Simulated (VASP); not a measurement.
# Nb (Im-3m) in VASP: relaxation of cell and atoms with PBE

Aim: the relaxation of cell and atoms of Nb with PBE.

All numbers are computed with VASP 6.6.1; they aren't measurements. Logs are shortened: lines on timing, memory, paths and dates and some standing lists are left out, and cuts for length are marked.

**1. The cell of the first run**

Symmetry: Im-3m, No. 229, cubic system. Conventional cell: a = 3.374 Å, b = 3.374 Å, c = 3.374 Å, α = 90.00°, β = 90.00°, γ = 90.00°. Within 3.8 Å of Nb (site symmetry m-3m) lie 14 Nb at 2.92 to 3.37 Å.

**2. Relaxation of cell and atoms, PBE**

The input, INCAR:

```
  ALGO = Normal
  EDIFF = 1E-7
  EDIFFG = -0.03
  ENCUT = 500
  GGA = PE
  GGA_COMPAT = F
  IBRION = 2
  ISIF = 3
  ISMEAR = -1
  LASPH = T
  LCHARG = F
  LREAL = F
  LWAVE = F
  NELM = 120
  NELMIN = 4
  NSW = 60
  PREC = Accurate
  SIGMA = 0.1
```

The input, KPOINTS:

```
k-points
0
Gamma
  14 14 14
```

The input, POSCAR:

```
Nb
1.0
   -1.6868360000      1.6868360000      1.6868360000
    1.6868360000     -1.6868360000      1.6868360000
    1.6868360000      1.6868360000     -1.6868360000
Nb
1
Direct
    0.0000000000      0.0000000000      0.0000000000
```

Potentials or basis: VASP PAW PBE potentials, release 64 (Nb_sv).

Run with:

```console
$ cat potpaw_PBE.64/Nb_sv/POTCAR > POTCAR
$ mpirun -np 1 vasp_std > vasp.out
```

OUTCAR:

```text
EDIFF = 1E-7
   EDIFFG = -0.03
   ENCUT = 500
   GGA = PE
   IBRION = 2
   ISIF = 3
   ISMEAR = -1
   LASPH = T
   LREAL = F
   NELM = 120
   NELMIN = 4
   NSW = 60
   PREC = Accurate

 ion  position               nearest neighbor table
   1  0.000  0.000  0.000-

  LATTYP: Found a body centered cubic cell.
 ALAT       =     3.3736720000

  Lattice vectors:

 A1 = (  -1.6868360000,   1.6868360000,   1.6868360000)
 A2 = (   1.6868360000,  -1.6868360000,   1.6868360000)
 A3 = (   1.6868360000,   1.6868360000,  -1.6868360000)

Analysis of symmetry for initial positions (statically):
=====================================================================
 Subroutine PRICEL returns:
 Original cell was already a primitive cell.

 Routine SETGRP: Setting up the symmetry group for a
 body centered cubic supercell.

 Subroutine GETGRP returns: Found 48 space group operations
 (whereof 48 operations were pure point group operations)
 out of a pool of 48 trial point group operations.

The static configuration has the point symmetry O_h .

Analysis of symmetry for dynamics (positions and initial velocities):
=====================================================================
 Subroutine PRICEL returns:
 Original cell was already a primitive cell.

 Routine SETGRP: Setting up the symmetry group for a
 body centered cubic supercell.

 Subroutine GETGRP returns: Found 48 space group operations
 (whereof 48 operations were pure point group operations)
 out of a pool of 48 trial point group operations.

The dynamic configuration has the point symmetry O_h .

 Subroutine INISYM returns: Found 48 space group operations
 (whereof 48 operations are pure point group operations),
 and found     1 'primitive' translations

----------------------------------------------------------------------------------------

                                     Primitive cell

  volume of cell :      19.1990

  direct lattice vectors                    reciprocal lattice vectors
    -1.686836000  1.686836000  1.686836000     0.000000000  0.296412929  0.296412929
     1.686836000 -1.686836000  1.686836000     0.296412929  0.000000000  0.296412929
     1.686836000  1.686836000 -1.686836000     0.296412929  0.296412929  0.000000000

  length of vectors
     2.921685656  2.921685656  2.921685656     0.419191185  0.419191185  0.419191185

  position of ions in fractional coordinates (direct lattice)
     0.000000000  0.000000000  0.000000000

  ion indices of the primitive-cell ions
   primitive index   ion index
                 1           1

----------------------------------------------------------------------------------------

 KPOINTS: k-points

Automatic generation of k-mesh.
 Grid dimensions read from file:
 generate k-points for:   14   14   14

 Generating k-lattice:

  Cartesian coordinates                     Fractional coordinates (reciprocal lattice)
     0.000000000  0.021172352  0.021172352     0.071428571  0.000000000  0.000000000
     0.021172352  0.000000000  0.021172352     0.000000000  0.071428571  0.000000000
     0.021172352  0.021172352  0.000000000     0.000000000  0.000000000  0.071428571

  Length of vectors
     0.029942227  0.029942227  0.029942227

  Shift w.r.t. Gamma in fractional coordinates (k-lattice)
     0.000000000  0.000000000  0.000000000

 Subroutine IBZKPT returns following result:
 ===========================================

 Found    104 irreducible k-points:

 Following reciprocal coordinates:
            Coordinates               Weight
  0.000000  0.000000  0.000000      1.000000
  0.071429  0.000000  0.000000     12.000000
  0.142857  0.000000  0.000000     12.000000
  0.214286  0.000000  0.000000     12.000000
  0.285714  0.000000  0.000000     12.000000
  0.357143  0.000000  0.000000     12.000000
[... 16 lines left out ...]
  0.285714  0.285714  0.000000     24.000000
  0.357143  0.285714  0.000000     24.000000
 [... further k-points ...]
   k-points           NKPTS =    104   k-points in BZ     NKDIM =    104   number of bands    NBANDS=     10
   number of dos      NEDOS =    301   number of ions     NIONS =      1
   total plane-waves  NPLWV =  13824
   dimension x,y,z NGX =    24 NGY =   24 NGZ =   24
   dimension x,y,z NGXF=    48 NGYF=   48 NGZF=   48
   ions per type =               1
   NGX,Y,Z   is equivalent  to a cutoff of  13.66, 13.66, 13.66 a.u.
   NGXF,Y,Z  is equivalent  to a cutoff of  27.31, 27.31, 27.31 a.u.
 SYSTEM =  unknown system
   PREC   = accura    normal or accurate (medium, high low for compatibility)
   ISTART =      0    job   : 0-new  1-cont  2-samecut
   ICHARG =      2    charge: 1-file 2-atom 10-const
   ISPIN  =      1    spin polarized calculation?
   LNONCOLLINEAR =      F non collinear calculations
   LSORBIT =      F    spin-orbit coupling
   LASPH  =      T    aspherical Exc in radial PAW
   ENCUT  =  500.0 eV  36.75 Ry    6.06 a.u.   5.33  5.33  5.33*2*pi/ulx,y,z
   NELM   =    120;   NELMIN=  4; NELMDL= -5     # of ELM steps
   EDIFF  = 0.1E-06   stopping-criterion for ELM
   LREAL  =      F    real-space projection
   EDIFFG = -.3E-01   stopping-criterion for IOM
   NSW    =     60    number of steps for IOM
   IBRION =      2    ionic relax: 0-MD 1-quasi-New 2-CG
   NFREE  =      1    steps in history (QN), initial steepest desc. (CG)
   ISIF   =      3    stress and relaxation
   ISYM   =      2    0-nonsym 1-usesym 2-fastsym
   POTIM  = 0.5000    time-step for ionic-motion
   TEBEG  =    0.0;   TEEND  =   0.0 temperature during run
   PSTRESS=    0.0 pullay stress
   NELECT =      13.0000    total number of electrons
   NUPDOWN=      -1.0000    fix difference up-down
   EMIN   =  10.00;   EMAX   =-10.00  energy-range for DOS
   EFERMI =   0.00;   METHOD = LEGACY
   ISMEAR =    -1;   SIGMA  =   0.10  broadening in eV -4-tet -1-fermi 0-gaus
   EFERMI_NEDOS =   21; number of points for ismear=-14 and -15
   IALGO  =     38    algorithm
   IMIX   =      4    mixing-type and parameters
     AMIX     =   0.40;   BMIX     =  1.00
     AMIX_MAG =   1.60;   BMIX_MAG =  1.00
  volume/ion in A,a.u.               =      19.20       129.56
  Fermi-wavevector in a.u.,A,eV,Ry     =   1.437573  2.716618 28.118000  2.066615
  Thomas-Fermi vector in A             =   2.556635
   LORBIT       =      0    0 simple, 1 ext, 2 COOP (PROOUT), +10 PAW based schemes
   GGA     = PE    functional components
   LHFCALC =     F    Hartree Fock is set to
   AEXX    =    0.0000 exact exchange contribution
   IVDW    =     0    specifies the selected vdW correction
   LEPSILON=     F    determine dielectric tensor
   LRPA    =     F    only Hartree local field effects (RPA)
 conjugate gradient relaxation of ions
 non-spin polarized calculation
  energy-cutoff  :      500.00
  volume of cell :       19.20
 maximum number of plane-waves:       498
 NGX is ok and might be reduce to    24

--------------------------------------- Ionic step        1  -------------------------------------------

 number of electron      13.0000000 magnetization

 Free energy of the ion-electron system (eV)
  ---------------------------------------------------
  ext. energy  EPLUGINS =         0.00000000
  ---------------------------------------------------
  free energy    TOTEN  =       -10.21017981 eV

  energy without entropy =      -10.15730794  energy(sigma->0) =      -10.18374387

------------------------ aborting loop because EDIFF is reached ----------------------------------------

  FORCE on cell =-STRESS in cart. coord.  units (eV):
  Direction    XX          YY          ZZ          XY          YZ          ZX
  --------------------------------------------------------------------------------------
  -------------------------------------------------------------------------------------
  Total       -1.0312212     -1.0312212     -1.0312212      0.0000000      0.0000000     -0.0000000
  in kB      -86.0565320    -86.0565320    -86.0565320      0.0000000      0.0000000     -0.0000000
  external PRESSURE =     -86.0565320 kB  Pullay stress =       0.0000000 kB
[... 90 lines left out ...]
  energy  without entropy=      -10.1883409719  energy(sigma->0) =      -10.21398501

--------------------------------------- Ionic step        4  -------------------------------------------

 number of electron      13.0000000 magnetization

 Free energy of the ion-electron system (eV)
  ---------------------------------------------------
  ext. energy  EPLUGINS =         0.00000000
  ---------------------------------------------------
  free energy    TOTEN  =       -10.23965500 eV

  energy without entropy =      -10.18841815  energy(sigma->0) =      -10.21403657

 E-fermi :  11.0928     XC(G=0): -12.4610

 val. band max:       11.0827650226   @ k =   0.5000   0.5000   0.1429
 cond. band min:      11.1076923699   @ k =  -0.2857   0.4286   0.1429
 fundamental gap:      0.0249273473
 Fermi energy:        11.0927718443

 k-point     1 :       0.0000    0.0000    0.0000
  band No.  band energies     occupation
      1     -43.3071      2.00000
      2     -18.6205      2.00000
      3     -18.6205      2.00000
      4     -18.6205      2.00000
      5       5.1406      2.00000
      6      11.4401      0.06015
      7      11.4401      0.06015
      8      11.4401      0.06015
      9      14.3245      0.00000
     10      14.3245      0.00000
[... 287 lines left out ...]
 k-point    24 :       0.3571    0.2857    0.0000
  band No.  band energies     occupation
      1     -43.0409      2.00000
      2     -19.6364      2.00000
      3     -19.4331      2.00000
      4     -18.7854      2.00000
      5       8.8564      2.00000
      6       9.9309      1.99998
      7      10.5615      1.99019
      8      14.5371      0.00000
      9      15.0145      0.00000
     10      21.1004      0.00000

 [... further k-points ...]

------------------------ aborting loop because EDIFF is reached ----------------------------------------

  FORCE on cell =-STRESS in cart. coord.  units (eV):
  Direction    XX          YY          ZZ          XY          YZ          ZX
  --------------------------------------------------------------------------------------
  -------------------------------------------------------------------------------------
  Total       -0.0023388     -0.0023388     -0.0023388      0.0000000      0.0000000     -0.0000000
  in kB       -0.2064463     -0.2064463     -0.2064463      0.0000000      0.0000000     -0.0000000
  external PRESSURE =      -0.2064463 kB  Pullay stress =       0.0000000 kB
[... 16 lines left out ...]
  FREE ENERGIE OF THE ION-ELECTRON SYSTEM (eV)
  ---------------------------------------------------
  free  energy   TOTEN  =       -10.2396549997 eV

  energy  without entropy=      -10.1884181462  energy(sigma->0) =      -10.21403657

 reached required accuracy - stopping structural energy minimisation
```

It took 38 s on 1 thread of Intel Xeon (Emerald Rapids), shared host; peak memory 0.16 GiB.

What came out:

```yaml
Free_energy: -10.2397 eV
Relaxed_volume: 18.15 Å³/atom
Relaxed_cell: a = 2.867 Å, b = 2.867 Å, c = 2.867 Å, α = 109.47°, β = 109.47°, γ = 109.47°
Space_group_after_relaxing_to_0.1_Å: Im-3m (No. 229)
Energy_gained_by_relaxing: 29.5 meV/atom
Ionic_steps: 4
Pressure_after_relaxing: 0.0 GPa
Band_gap_on_the_k_mesh: zero (an odd number of electrons rules out a gap without spin polarisation)
```

Step by step:
```
step  energy change (eV)  largest force (eV/Å)  pressure (GPa)  volume (Å³)
   1              0.0000                0.0000           -8.61        19.20
   2              0.0644                0.0000           19.32        16.47
   3             -0.0294                0.0000           -0.28        18.18
   4             -0.0295                0.0000           -0.02        18.15
```

Final structure:
```
Nb
1.0
    -1.65555    1.65555    1.65555
     1.65555   -1.65555    1.65555
     1.65555    1.65555   -1.65555
Nb
1
Cartesian
  0.0000 0.0000 0.0000
```

The gap in the log of VASP goes by the Fermi energy; the results here count the filled bands.